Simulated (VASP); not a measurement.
A run of VASP 6.6.1 is set up as follows.

The input INCAR:

```
SYSTEM = Sn4H
  PREC = Accurate
  ENCUT = 500
  EDIFF = 1E-6
  ISMEAR = 0
  SIGMA = 0.1
  LREAL = .False.
  LASPH = .True.
  NELM = 120
  ALGO = Normal
  ISIF = 2
  LWAVE = .False.
  LCHARG = .False.
  GGA = PE
  NBANDS = 36
  GGA_COMPAT = .False.
```

KPOINTS

```
regular mesh
0
Gamma
  4 4 2
  0 0 0
```

File POSCAR:

```
Sn4H
1.0
    4.2453850281      0.0000000000      0.0000000000
    0.0000000000      4.2453850281      0.0000000000
    0.0000000000      0.0000000000      7.8136670027
Sn H
4 1
Direct
    0.0000000000      0.0000000000      0.2504802166
    0.0000000000      0.0000000000      0.7495197834
    0.5000000000      0.5000000000      0.1879180098
    0.5000000000      0.5000000000      0.8120819902
    0.0000000000      0.0000000000      0.5000000000
```

Potentials or basis: VASP PAW PBE potentials, release 64 (Sn_d, H).

Command:

```console
$ cat potpaw_PBE.64/Sn_d/POTCAR potpaw_PBE.64/H/POTCAR > POTCAR
$ mpirun -np 1 vasp_std > vasp.out
```

Q: What does it give for the pressure?

A: -0.3 GPa.

Q: Estimate the band gap on the k mesh.

A: Zero (an odd number of electrons rules out a gap without spin polarisation).

Q: Estimate the largest force.

A: 0.039 eV/Å.

Stress tensor (GPa, compression positive):
```
-0.23  0.00  0.00
 0.00 -0.23  0.00
 0.00  0.00 -0.39
```

Caveat: the k points lie up to 0.40 Å⁻¹ apart, too coarse for converged energies and pressures of a metal; spin-orbit coupling is left out, which moves the levels of the heavy elements.

Timing: the PBE single point behind this (5 atoms in its input) took 82 s of wall time on one MPI rank of Intel Xeon 8481C. The host was shared, so the time is rough.
